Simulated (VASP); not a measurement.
Set up this calculation in VASP 6.6.1, as the native input.

```yaml
Task: single point
Functional: PBE
Potentials_or_basis: VASP PAW PBE potentials, release 64 (Co, Al)
Cutoff: 520 eV
k_mesh: 10 × 10 × 6
Occupations: fermi-dirac, width 0.1 eV
Spin: no spin polarisation
Dipole_correction: no
Further_INCAR_settings: ALGO = Normal; EDIFF = 1e-06; NBANDS = 20
```

The structure of AlCo (NiAs type) lies in POSCAR:

```
AlCo
1.0
    2.7289467686      0.0000000000      0.0000000000
   -1.3644733843      2.3633372272      0.0000000000
    0.0000000000      0.0000000000      7.5833341311
Co Al
2 2
Direct
    0.0000000000      0.0000000000      0.0000000000
    0.0000000000      0.0000000000      0.5000000000
    0.3333333333      0.6666666667      0.2500000000
    0.6666666667      0.3333333333      0.7500000000
```

One way to write it, as run:

INCAR

```
SYSTEM = AlCo
ALGO = Normal
EDIFF = 1E-6
ENCUT = 520
GGA = PE
ISIF = 2
ISMEAR = -1
LASPH = .TRUE.
LCHARG = .FALSE.
LREAL = .FALSE.
LWAVE = .FALSE.
NBANDS = 20
NELM = 80
PREC = Accurate
SIGMA = 0.1
```

KPOINTS

```
k-points
0
G
  10 10 6
  0 0 0
```

Potentials or basis: VASP PAW PBE potentials, release 64 (Co, Al).

The run is started by

```sh
$ cat potpaw_PBE.64/Co/POTCAR potpaw_PBE.64/Al/POTCAR > POTCAR
$ mpirun -np 1 vasp_std > vasp.out
```

It gave:

```json
{
 "Pressure": "0.0 GPa",
 "Band gap on the k mesh": "zero (bands 12 and 13 overlap by 1.27 eV)"
}
```

Caveat: the run has no spin polarisation.

Run time: 57 s on 1 thread of Intel Xeon 8259CL, with other jobs on the host, peak memory 0.19 GiB.
